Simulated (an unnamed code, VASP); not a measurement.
## LuB2Os2 in VASP and in the unnamed code

Contents of POSCAR:

```
LuB2Os2
1.0
    0.0000000000      3.7867130000      0.0000000000
    3.7867130000      0.0000000000      0.0000000000
    1.8933560000      1.8933560000     -4.3998010000
Os Lu B
2 1 2
Direct
    0.7500000000      0.2500000000      0.5000000000
    0.2500000000      0.7500000000      0.5000000000
    0.0000000000      0.0000000000      0.0000000000
    0.3750000000      0.3750000000      0.2500000000
    0.6250000000      0.6250000000      0.7500000000
```

INCAR.step1

```
PREC = Accurate
ENCUT = 620
ISMEAR = -1
SIGMA = 0.1
LREAL = False
LASPH = True
NELM = 120
NBANDS = 40
GGA = PE
ALGO = Normal
EDIFF = 1E-5
LWAVE = True
LCHARG = False
GGA_COMPAT = False
```

The input INCAR.step2:

```
PREC = Accurate
ENCUT = 620
EDIFF = 1E-6
ISMEAR = -1
SIGMA = 0.1
LREAL = False
LASPH = True
NELM = 120
ALGO = Normal
ISIF = 2
LWAVE = False
LCHARG = True
METAGGA = R2SCAN
LMIXTAU = True
LELF = True
LVHAR = True
NBANDS = 40
ISTART = 1
GGA_COMPAT = False
```

The input KPOINTS:

```
regular mesh
0
Gamma
  5 5 5
```

Input for the unnamed code:

```yaml
crystal:
  lattice:
    - [0.0, 3.786713, 0.0]
    - [3.786713, 0.0, 0.0]
    - [1.893356, 1.893356, -4.399801]
  atoms:
    - { symbol: Os, position: [0.75, 0.25, 0.5] }
    - { symbol: Os, position: [0.25, 0.75, 0.5] }
    - { symbol: Lu, position: [0.0, 0.0, 0.0] }
    - { symbol: B, position: [0.375, 0.375, 0.25] }
    - { symbol: B, position: [0.625, 0.625, 0.75] }
  symmetry: { tolerance: 0.0003 }
kpoints:
  mp_grid: { grid: [5, 5, 5], shift: [0, 0, 0] }
magnetization:
  spin_polarized: false
scf:
  occupations: { method: fermi_dirac }
hamiltonian:
  pseudopotentials: { kind: paw }
  xc: r2scan
basis:
  ecutwfc: 500
output:
  forces: true
  stress: true
  eigenvalues: true
```

Alike in both runs: task single point; functional r2SCAN; k mesh 5 × 5 × 5; no spin polarisation.

|  | VASP | unnamed code |
| --- | --- | --- |
| version | VASP 6.6.1 | unnamed code |
| potentials or method | VASP PAW PBE potentials, release 64 (Os_sv_GW, Lu, B) | PAW plane waves |
| plane-wave cutoff (eV) | 620 | 500 |
| occupations | fermi-dirac, width 0.1 eV | fermi-dirac |
| valence electrons in the cell | 63 | 63 |

|  | VASP | unnamed code | unnamed code less VASP |
| --- | --- | --- | --- |
| gap on the k mesh at the Fermi level (eV) | none | none | - |
| pressure (GPa) | 10.5 | 10.3 | -0.26 |
| traceless stress, the component that is largest in VASP (GPa) | 4.78 | 4.62 | -0.159 |
| rms of the force components (eV/Å) | 0.156 | 0.161 | +0.0043 |

VASP's potentials were made for PBE, not for r2SCAN. Atom by atom the forces differ by 0.004 eV/Å (rms over components). A gap of «none» marks a metal or a gap that the smearing closes.

The k mesh is coarse, so the values compare programs but aren't converged. Neither program's run includes spin-orbit coupling.

How long it took:

|  | VASP | unnamed code |
| --- | --- | --- |
| wall time | not given | 12 s |
| run on | 1 core | 1 thread |
| processor | AMD EPYC 9R45 (Zen 5) | Arm Neoverse V1 |
| launch command | `mpirun -np 1 vasp_std > vasp.out` | `dft run input.yaml --threads 1 --pin off --max-ram 2560MiB --backend cpu --events-out ev --progress --plain --runs-dir out` |

Each time is that of a single run on a host shared with other jobs, which can slow it. A time includes anything else that the run computed. The unnamed code was a development build. These times show the scale of the cost.
